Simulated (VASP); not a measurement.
A run of VASP 6.6.1 is set up as follows.

The input POSCAR:

```
AlGaAs2
1.0
    4.1379847317      0.0000000000      0.0000000000
    0.0000000000      4.1379847317      0.0000000000
    0.0000000000      0.0000000000      5.5010029209
Al As Ga
1 2 1
Direct
    0.0000000000      0.0000000000      0.0000000000
    0.0000000000      0.5000000000      0.2484194107
    0.5000000000      0.0000000000      0.7515805893
    0.5000000000      0.5000000000      0.5000000000
```

Contents of INCAR.step1:

```
SYSTEM = AlGaAs2
PREC = Accurate ; ENCUT = 550
ISMEAR = 0 ; SIGMA = 0.01
LREAL = .FALSE. ; LASPH = .TRUE.
NELM = 120 ; NBANDS = 21
GGA = PE ; ALGO = Normal
EDIFF = 1E-5 ; LWAVE = .TRUE.
LCHARG = .FALSE. ; GGA_COMPAT = .FALSE.
```

The input INCAR.step2:

```
SYSTEM = AlGaAs2
PREC = Accurate ; ENCUT = 550
EDIFF = 1E-6 ; ISMEAR = 0
SIGMA = 0.01 ; LREAL = .FALSE.
LASPH = .TRUE. ; NELM = 120
ALGO = Normal ; ISIF = 2
LWAVE = .FALSE. ; LCHARG = .FALSE.
METAGGA = R2SCAN ; LMIXTAU = .TRUE.
NBANDS = 21 ; ISTART = 1
GGA_COMPAT = .FALSE.
```

The input KPOINTS:

```
regular mesh
0
G
  6 6 4
  0 0 0
```

Potentials or basis: VASP PAW PBE potentials, release 64 (Al, As, Ga_d).

The run is started by

```console
$ cat potpaw_PBE.64/Al/POTCAR potpaw_PBE.64/As/POTCAR potpaw_PBE.64/Ga_d/POTCAR > POTCAR
$ cp INCAR.step1 INCAR
$ mpirun -np 1 vasp_std > vasp.out
$ cp INCAR.step2 INCAR
$ mpirun -np 1 vasp_std > vasp.out
```

Task: Estimate the pressure.

Result: -2.2 GPa.

Task: Predict the band gap on the k mesh.

Result: 1.09 eV.

Task: Estimate the largest force.

Result: 0.015 eV/Å.

Forces in eV/Å, atoms in the order of the input:
```
Al   0.000  0.000  0.000
As   0.000  0.000 -0.015
As   0.000  0.000  0.015
Ga   0.000  0.000  0.000
```

Caveat: the cell differs from its parent crystal (epitaxial xy strain +3.0%); the PAW data sets were made with another functional, which shifts forces and pressure a little. A k mesh can miss the band edges.

The r2SCAN single point behind this (4 atoms in its input) took 3.5 min of wall time on one MPI rank of Intel Xeon 8481C. The host was shared with other jobs.
